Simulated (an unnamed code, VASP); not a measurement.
Two plane-wave programs on Te2Mo

The input POSCAR:

```
Te2Mo
1.0
    3.5613615028      0.0000000000      0.0000000000
   -1.7806807514      3.0842295335      0.0000000000
    0.0000000000      0.0000000000     31.5341825584
Mo Te
1 2
Direct
    0.3333333333      0.6666666667      0.2854045759
    0.6666666667      0.3333333333      0.3421377286
    0.6666666667      0.3333333333      0.2286714232
```

INCAR.step1

```
PREC = Accurate ; ENCUT = 520
EDIFF = 1E-5 ; ISMEAR = 0
SIGMA = 0.01 ; LREAL = False
LASPH = True ; NELM = 80
ALGO = Normal ; ISIF = 2
LWAVE = True ; LCHARG = False
LDIPOL = True ; IDIPOL = 3
DIPOL = 0.5 0.5 0.285 ; NBANDS = 20
GGA = PE
```

Contents of INCAR.step2:

```
PREC = Accurate ; ENCUT = 520
EDIFF = 1E-6 ; ISMEAR = 0
SIGMA = 0.01 ; LREAL = False
LASPH = True ; NELM = 80
ALGO = Normal ; ISIF = 2
LWAVE = False ; LCHARG = False
LDIPOL = True ; IDIPOL = 3
DIPOL = 0.5 0.5 0.285 ; METAGGA = R2SCAN
LHFCALC = True ; AEXX = 0.1
LMIXTAU = True ; PRECFOCK = Normal
NBANDS = 20 ; ISTART = 1
```

File KPOINTS:

```
regular mesh
0
Gamma
  6 6 1
```

Input for the unnamed code:

```yaml
crystal:
  lattice:
    - [3.5613615028, 0.0, 0.0]
    - [-1.7806807514, 3.0842295335, 0.0]
    - [0.0, 0.0, 31.5341825584]
  atoms:
    - { symbol: Mo, position: [0.3333333333, 0.6666666667, 0.2854045759] }
    - { symbol: Te, position: [0.6666666667, 0.3333333333, 0.3421377286] }
    - { symbol: Te, position: [0.6666666667, 0.3333333333, 0.2286714232] }
  periodic: [true, true, false]
kpoints:
  mp_grid: { grid: [6, 6, 1] }
  band_path:
    path: [[0.0, 0.0, 0.0], [0.5, 0.0, 0.0], [0.3333333333, 0.3333333333, 0.0]]
    npoints: 1
hamiltonian:
  xc: r2scanh
scf:
  occupations: { method: fixed }
  n_extra_bands: 4
output:
  forces: true
  stress: true
  eigenvalues: true
```

Alike in both runs: task single point; functional r2SCANh; k mesh 6 × 6 × 1; no spin polarisation.

|  | VASP | unnamed code |
| --- | --- | --- |
| version | VASP 6.6.1 | unnamed code |
| potentials or method | VASP PAW PBE potentials, release 64 (Mo_sv, Te) | plane waves, PAW |
| plane-wave cutoff (eV) | 520 | 500 |
| occupations | gaussian, width 0.01 eV | fixed |
| valence electrons in the cell | 26 | 46 |

|  | VASP | unnamed code | unnamed code less VASP |
| --- | --- | --- | --- |
| gap on the k mesh at the Fermi level (eV) | 1.54 | 1.53 | -0.012 |
| rms of the force components (eV/Å) | 0.073 | 0.078 | +0.0054 |

VASP's potentials were made for PBE, not for r2SCANh. Atom by atom the forces differ by 0.005 eV/Å (rms over components). VASP's potentials hold 26 valence electrons a cell and the unnamed code's 46, so a difference there can come from the potentials and not from the codes. The unnamed code's warnings: stress exchange threshold loose, stress scf threshold loose.

Neither program's run includes spin-orbit coupling.

Time and hardware:

|  | unnamed code | VASP |
| --- | --- | --- |
| wall time | 150 s | not given |
| run on | 4 threads | 1 core |
| processor | Arm Neoverse V1 | AMD EPYC 9755 |
| launch command | `dft run input.yaml --threads 4 --pin off --max-ram 7372MiB --backend cpu --events-out ev --progress --plain --runs-dir out` | `mpirun -np 1 vasp_std > vasp.out` |

Each time is that of a single run on a shared host, so it is rough. A run may also have computed things that aren't shown. The unnamed code was a development build. These times show the scale of the cost.
